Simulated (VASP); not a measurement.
Input of a VASP 6.6.1 run:

Contents of INCAR:

```
SYSTEM = MgSe
PREC = Accurate
ENCUT = 600
EDIFF = 1E-6
ISMEAR = 0
SIGMA = 0.01
LREAL = .False.
LASPH = .True.
NELM = 120
ALGO = Normal
ISIF = 2
LWAVE = .False.
LCHARG = .False.
GGA = PS
NBANDS = 11
GGA_COMPAT = .False.
```

The input KPOINTS:

```
Automatic mesh
0
Gamma
  6 6 6
  0 0 0
```

The input POSCAR:

```
MgSe
1.0
    0.0144009221      2.9838156926      2.9464062574
    2.9838156926      0.0144009221      2.9464062574
    2.9982166146      2.9982166146     -0.0000000001
Mg Se
1 1
Direct
    0.0009865522      0.0009865522     -0.0009865522
    0.2490134478      0.2490134478      0.2509865522
```

Potentials or basis: VASP PAW PBE potentials, release 64 (Mg, Se).

The run is started by

```console
$ cat potpaw_PBE.64/Mg/POTCAR potpaw_PBE.64/Se/POTCAR > POTCAR
$ mpirun -np 1 vasp_std > vasp.out
```

Question: Estimate the band gap on the k mesh.

Answer: 2.49 eV.

Question: Estimate the pressure.

Answer: -0.1 GPa.

Stress tensor (GPa, compression positive):
```
-0.20 -0.21  0.00
-0.21 -0.20  0.00
 0.00  0.00  0.00
```

Caveat: the PAW data sets were made with another functional, which shifts forces and pressure a little.

Cost: the PBEsol single point behind this (2 atoms in its input) took 55 s on one MPI rank of Intel Xeon 8259CL. The host was shared with other jobs, which can slow a run.
